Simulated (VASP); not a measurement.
# Te2W (v_r2.a) in VASP: single point with PBEsol+D3(BJ)

Aim: the single point of Te2W (v_r2.a) with PBEsol+D3(BJ).

Program: VASP 6.6.1. These are calculated values, not measurements. Logs are shortened: lines on timing, memory, paths and dates and some standing lists are left out, and cuts for length are marked.

### Step 1. The cell of the first run

The cell holds a slab with vacuum, 3 atoms: a = 3.421 Å, b = 3.421 Å, c = 25.180 Å, α = 90.00°, β = 90.00°, γ = 120.00°.

### Step 2. Single point, PBEsol+D3(BJ)

INCAR

```
ALGO = Normal
DIPOL = 0.5 0.5 0.363
EDIFF = 1E-6
ENCUT = 400
GGA = PS
GGA_COMPAT = F
IDIPOL = 3
ISIF = 2
ISMEAR = 0
IVDW = 12
LASPH = T
LCHARG = T
LDIPOL = T
LELF = T
LREAL = F
LVACPOTAV = T
LVHAR = T
LWAVE = F
NBANDS = 20
NELM = 120
NELMDL = -8
PREC = Accurate
SIGMA = 0.04
```

KPOINTS

```
k-points
0
Gamma
  12 12 1
```

POSCAR

```
Te2W
1.0
    3.4211014305      0.0000000000      0.0000000000
   -1.7105507153      2.9627607477      0.0000000000
    0.0000000000      0.0000000000     25.1800000000
Te W
2 1
Direct
    0.6666666667      0.3333333333      0.2903887220
    0.6666666667      0.3333333333      0.4362006245
    0.3333333333      0.6666666667      0.3633144704
```

Potentials or basis: VASP PAW PBE potentials, release 64 (Te, W_sv).

Launch:

```console
cat potpaw_PBE.64/Te/POTCAR potpaw_PBE.64/W_sv/POTCAR > POTCAR
mpirun -np 1 vasp_std > vasp.out
```

OUTCAR:

```text
EDIFF = 1E-6
   ENCUT = 400
   GGA = PS
   ISIF = 2
   ISMEAR = 0
   IVDW = 12
   LASPH = T
   LREAL = F
   NELM = 120
   NELMDL = -8
   PREC = Accurate
 IVDW          = 12

 ion  position               nearest neighbor table
   1  0.667  0.333  0.290-   3 2.70   3 2.70   3 2.70   2 3.67
   2  0.667  0.333  0.436-   3 2.70   3 2.70   3 2.70   1 3.67
   3  0.333  0.667  0.363-   2 2.70   2 2.70   2 2.70   1 2.70   1 2.70   1 2.70

  LATTYP: Found a hexagonal cell.
 ALAT       =     3.4211014305
 C/A-ratio  =     7.3602027042

  Lattice vectors:

 A1 = (   3.4211014305,   0.0000000000,   0.0000000000)
 A2 = (  -1.7105507153,   2.9627607477,   0.0000000000)
 A3 = (   0.0000000000,   0.0000000000,  25.1800000000)

Analysis of symmetry for initial positions (statically):
=====================================================================
 Subroutine PRICEL returns:
 Original cell was already a primitive cell.

 Routine SETGRP: Setting up the symmetry group for a
 hexagonal supercell.

 Subroutine GETGRP returns: Found  6 space group operations
 (whereof  6 operations were pure point group operations)
 out of a pool of 24 trial point group operations.

The static configuration has the point symmetry C_3v.

Analysis of symmetry for dynamics (positions and initial velocities):
=====================================================================
 Subroutine PRICEL returns:
 Original cell was already a primitive cell.

 Routine SETGRP: Setting up the symmetry group for a
 hexagonal supercell.

 Subroutine GETGRP returns: Found  6 space group operations
 (whereof  6 operations were pure point group operations)
 out of a pool of 24 trial point group operations.

The dynamic configuration has the point symmetry C_3v.

 Subroutine INISYM returns: Found  6 space group operations
 (whereof  6 operations are pure point group operations),
 and found     1 'primitive' translations

----------------------------------------------------------------------------------------

                                     Primitive cell

  volume of cell :     255.2221

  direct lattice vectors                    reciprocal lattice vectors
     3.421101430  0.000000000  0.000000000     0.292303523  0.168761518  0.000000000
    -1.710550715  2.962760748  0.000000000     0.000000000  0.337523035  0.000000000
     0.000000000  0.000000000 25.180000000     0.000000000  0.000000000  0.039714059

  length of vectors
     3.421101430  3.421101430 25.180000000     0.337523035  0.337523035  0.039714059

[... 81 lines left out ...]
   NFREE  =      0    steps in history (QN), initial steepest desc. (CG)
   ISIF   =      2    stress and relaxation
   ISYM   =      2    0-nonsym 1-usesym 2-fastsym
   POTIM  = 0.5000    time-step for ionic-motion
   TEBEG  =    0.0;   TEEND  =   0.0 temperature during run
   PSTRESS=    0.0 pullay stress
   NELECT =      26.0000    total number of electrons
   NUPDOWN=      -1.0000    fix difference up-down
   EMIN   =  10.00;   EMAX   =-10.00  energy-range for DOS
   EFERMI =   0.00;   METHOD = LEGACY
   ISMEAR =     0;   SIGMA  =   0.04  broadening in eV -4-tet -1-fermi 0-gaus
   EFERMI_NEDOS =   21; number of points for ismear=-14 and -15
   IALGO  =     38    algorithm
   IMIX   =      4    mixing-type and parameters
     AMIX     =   0.40;   BMIX     =  1.00
     AMIX_MAG =   1.60;   BMIX_MAG =  1.00
  volume/ion in A,a.u.               =      85.07       574.11
  Fermi-wavevector in a.u.,A,eV,Ry     =   0.764586  1.444859  7.953860  0.584592
  Thomas-Fermi vector in A             =   1.864520
   LORBIT       =      0    0 simple, 1 ext, 2 COOP (PROOUT), +10 PAW based schemes
   GGA     = PS    functional components
   LHFCALC =     F    Hartree Fock is set to
   AEXX    =    0.0000 exact exchange contribution
   IVDW    =    12    specifies the selected vdW correction
   LEPSILON=     F    determine dielectric tensor
   LRPA    =     F    only Hartree local field effects (RPA)
 non-spin polarized calculation
 Gauss-broadening in eV      SIGMA  =   0.04
  energy-cutoff  :      400.00
  volume of cell :      255.22
 maximum number of plane-waves:      4727
 NGX is ok and might be reduce to    24
   NGX = 11   NGY = 11   NGZ = 83

 dipolmoment           0.000000      0.000000     -0.000001 electrons x Angstroem

 number of electron      25.9999995 magnetization

 dipolmoment           0.000000      0.000000      0.000073 electrons x Angstroem

 Free energy of the ion-electron system (eV)
  ---------------------------------------------------
  ext. energy  EPLUGINS =         0.00000000
  ---------------------------------------------------
  free energy    TOTEN  =       -20.99878205 eV

  energy without entropy =      -20.99878205  energy(sigma->0) =      -20.99878205

 E-fermi :  -0.8153     XC(G=0):  -3.4835

 val. band max:       -1.0327618212   @ k =   0.3333   0.3333   0.0000
 cond. band min:       0.2546710872   @ k =   0.1667   0.1667   0.0000
 fundamental gap:      1.2874329085
 Fermi energy:        -0.8152551785

 k-point     1 :       0.0000    0.0000    0.0000
  band No.  band energies     occupation
      1     -74.7761      2.00000
      2     -39.0723      2.00000
      3     -38.9272      2.00000
      4     -38.9272      2.00000
      5     -14.4947      2.00000
      6     -13.3224      2.00000
[... 426 lines left out ...]
     19       4.2105      0.00000
     20       6.0333      0.00000

------------------------ aborting loop because EDIFF is reached ----------------------------------------

 Edisp (eV)   -1.09901

 E8    (eV) :    -0.7914

  FORCE on cell =-STRESS in cart. coord.  units (eV):
  Direction    XX          YY          ZZ          XY          YZ          ZX
  --------------------------------------------------------------------------------------
  -------------------------------------------------------------------------------------
  Total       0.72488     0.72488     0.14409    -0.00000    -0.00000    -0.00000
  in kB       4.55052     4.55052     0.90453    -0.00000    -0.00000    -0.00000
  external pressure =        3.34 kB  Pullay stress =        0.00 kB

 VOLUME and BASIS-vectors are now :
 -----------------------------------------------------------------------------
  energy-cutoff  :      400.00
  volume of cell :      255.22
      direct lattice vectors                 reciprocal lattice vectors
     3.421101430  0.000000000  0.000000000     0.292303523  0.168761518  0.000000000
    -1.710550715  2.962760748  0.000000000     0.000000000  0.337523035  0.000000000
     0.000000000  0.000000000 25.180000000     0.000000000  0.000000000  0.039714059

 POSITION                                       TOTAL-FORCE (eV/Angst)
 -----------------------------------------------------------------------------------
      1.71055      0.98759      7.31199        -0.000000      0.000000     -0.039636
      1.71055      0.98759     10.98353         0.000000     -0.000000      0.051918
     -0.00000      1.97517      9.14826         0.000000      0.000000     -0.012283
 -----------------------------------------------------------------------------------
    total drift:                                0.000000     -0.000000      0.000547

  FREE ENERGIE OF THE ION-ELECTRON SYSTEM (eV)
  ---------------------------------------------------
  free  energy   TOTEN  =       -22.0977970394 eV

  energy  without entropy=      -22.0977970394  energy(sigma->0) =      -22.09779704

 vacuum level on the upper side and lower side of the slab         3.668         3.666
```

OSZICAR:

```text
N       E                     dE             d eps       ncg     rms          rms(c)
DAV:   1     0.141659655858E+03    0.14166E+03   -0.11660E+04   920   0.812E+02
DAV:   2    -0.108210781158E+02   -0.15248E+03   -0.14964E+03  1048   0.199E+02
DAV:   3    -0.214906804566E+02   -0.10670E+02   -0.10600E+02  1036   0.515E+01
[... 18 lines left out ...]
DAV:  22    -0.209987688340E+02   -0.25521E-04   -0.84207E-07   804   0.415E-03    0.187E-03
DAV:  23    -0.209987772307E+02   -0.83967E-05   -0.16155E-07   732   0.154E-03    0.214E-03
DAV:  24    -0.209987800794E+02   -0.28486E-05   -0.41460E-08   636   0.742E-04    0.128E-03
DAV:  25    -0.209987816562E+02   -0.15768E-05   -0.33806E-08   596   0.619E-04    0.600E-04
DAV:  26    -0.209987820543E+02   -0.39814E-06   -0.65709E-09   544   0.384E-04
   1 F= -.22097797E+02 E0= -.22097797E+02  d E =-.451691E-16
```

Run time: 3.2 min. Hardware: 1 thread of Intel Xeon 8259CL, shared host; peak memory 0.32 GiB.

Results:

```
Free energy                : -22.0978 eV
Largest force              : 0.052 eV/Å
Band gap on the k mesh     : 1.29 eV, indirect (least direct gap 1.47 eV)
Dispersion energy per atom : -0.366 eV
```

Forces on the atoms (eV/Å):
```
Te   0.000  0.000 -0.040
Te   0.000  0.000  0.052
W    0.000  0.000 -0.012
```

Levels at points of the mesh, in eV from the valence-band top:
```csv
k point,band 11,band 12,band 13,band 14,band 15,band 16
"(0.00, 0.00, 0.00)",-0.85,-0.68,-0.68,3.54,3.54,3.83
"(0.50, 0.00, 0.00)",-2.03,-1.08,-0.20,2.14,2.17,3.26
```

Caveat: the PAW data sets were made with another functional, which shifts forces and pressure a little; spin-orbit coupling is left out, which moves the levels of the heavy elements.
